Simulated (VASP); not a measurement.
Wanted: the native input for a VASP 6.6.1 run.

* Task: relaxation of cell and atoms
* Functional: PBE
* Potentials or basis: VASP PAW PBE potentials, release 64 (C, O)
* Cutoff: 600 eV
* k mesh: 6 × 6 × 4
* Occupations: gaussian, width 0.1 eV
* Spin: no spin polarisation
* Dipole correction: no
* Further INCAR settings: ALGO = Normal; EDIFF = 1e-06; IBRION = 2; EDIFFG = -0.04; NSW = 90; ISIF = 3

The structure of CO2 lies in POSCAR:

```
CO2
1.0
    5.0310955529      0.0000000000      0.0000000000
   -2.5155477764      4.3570565576      0.0000000000
    0.0000000000      0.0000000000      5.5349233044
C O
3 6
Direct
    0.4650000000      0.0000000000      0.3333333333
    0.0000000000      0.4650000000      0.6666666667
    0.5350000000      0.5350000000      0.0000000000
    0.4150000000      0.2720000000      0.2130000000
    0.7280000000      0.1430000000      0.5463333333
    0.8570000000      0.5850000000      0.8796666667
    0.2720000000      0.4150000000      0.7870000000
    0.1430000000      0.7280000000      0.4536666667
    0.5850000000      0.8570000000      0.1203333333
```

These files were run (other wordings do the same):

INCAR

```
PREC = Accurate ; ENCUT = 600
EDIFF = 1E-6 ; ISMEAR = 0
SIGMA = 0.1 ; LREAL = F
LASPH = T ; NELM = 80
ALGO = Normal ; ISIF = 3
LWAVE = F ; LCHARG = F
GGA = PE ; IBRION = 2
NSW = 90 ; EDIFFG = -0.04
```

KPOINTS

```
regular mesh
0
Gamma
  6 6 4
```

Potentials or basis: VASP PAW PBE potentials, release 64 (C, O).

Command:

```console
$ cat potpaw_PBE.64/C/POTCAR potpaw_PBE.64/O/POTCAR > POTCAR
$ mpirun -np 1 vasp_std > vasp.out
```

Results of the run:

```json
{
  "Relaxed volume": "7.38 Å³/atom",
  "Relaxed cell": "a = 4.072 Å, b = 4.072 Å, c = 4.627 Å, α = 90.00°, β = 90.00°, γ = 120.00°",
  "Space group after relaxing (to 0.1 Å)": "P3_121 (No. 152)",
  "Energy gained by relaxing": "1231.6 meV/atom",
  "Ionic steps": "13",
  "Pressure after relaxing": "0.2 GPa",
  "Largest force after relaxing": "0.031 eV/Å",
  "Band gap on the k mesh": "6.11 eV (least direct gap 6.25 eV)"
}
```

Caveat: the volume moved by over 15 % at a fixed basis, so the end points are rough.

It took 5.2 min on 1 thread of Intel(R) Xeon(R) 6975P-C (Granite Rapids) (shared host), peak memory 0.3 GiB.
